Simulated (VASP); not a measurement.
Write the native input for VASP 6.6.1 that does the following.

```
Task                   : single point
Functional             : r2SCAN
Potentials or basis    : VASP PAW PBE potentials, release 64 (Ta_pv, N)
Cutoff                 : 520 eV
k mesh                 : 18 × 18 × 16
Occupations            : gaussian, width 0.15 eV
Spin                   : no spin polarisation
Dipole correction      : no
Further INCAR settings : ALGO = Normal; EDIFF = 1e-06; NBANDS = 15
```

Crystal: TaN.

```
CELL_PARAMETERS angstrom
2.93800 0.07712 0.00000
-1.40221 2.50582 0.00000
0.00000 0.00000 2.88300
ATOMIC_POSITIONS crystal
Ta 0.33333 0.66667 0.50000
N 0.00000 0.00000 0.00000
```

This cell differs from its parent crystal: strain +0.0525 x Voigt [0, 0, 0, 0, 0, 1].

These files were run (other wordings do the same):

POSCAR

```
TaN
1.0
    2.9379988584      0.0771224700      0.0000000000
   -1.4022094110      2.5058204127      0.0000000000
    0.0000000000      0.0000000000      2.8830000000
Ta N
1 1
Direct
    0.3333333333      0.6666666667      0.5000000000
    0.0000000000      0.0000000000      0.0000000000
```

INCAR.step1

```
PREC = Accurate
ENCUT = 520
ISMEAR = 0
SIGMA = 0.15
LREAL = False
LASPH = True
NELM = 60
NBANDS = 15
GGA = PE
ALGO = Normal
EDIFF = 1E-4
LWAVE = True
LCHARG = False
```

INCAR.step2

```
PREC = Accurate
ENCUT = 520
EDIFF = 1E-6
ISMEAR = 0
SIGMA = 0.15
LREAL = False
LASPH = True
NELM = 60
ALGO = Normal
ISIF = 2
LWAVE = False
LCHARG = False
METAGGA = R2SCAN
LMIXTAU = True
NBANDS = 15
ISTART = 1
```

KPOINTS

```
Automatic mesh
0
Gamma
  18 18 16
```

Potentials or basis: VASP PAW PBE potentials, release 64 (Ta_pv, N).

Command:

```console
$ cat potpaw_PBE.64/Ta_pv/POTCAR potpaw_PBE.64/N/POTCAR > POTCAR
$ cp INCAR.step1 INCAR
$ mpirun -np 1 vasp_std > vasp.out
$ cp INCAR.step2 INCAR
$ mpirun -np 1 vasp_std > vasp.out
```

Results of the run:

```
Pressure               : 2.1 GPa
Largest force          : 0.081 eV/Å
Band gap on the k mesh : zero (bands 8 and 9 overlap by 0.05 eV)
```

Caveat: the cell differs from its parent crystal (strain +0.0525 x Voigt [0, 0, 0, 0, 0, 1]); the PAW data sets were made with another functional, which shifts forces and pressure a little; spin-orbit coupling is left out, which moves the levels of the heavy elements.

Wall time 14 min on 1 thread of Intel(R) Xeon(R) 6975P-C (Granite Rapids) (shared host), peak memory 0.56 GiB.
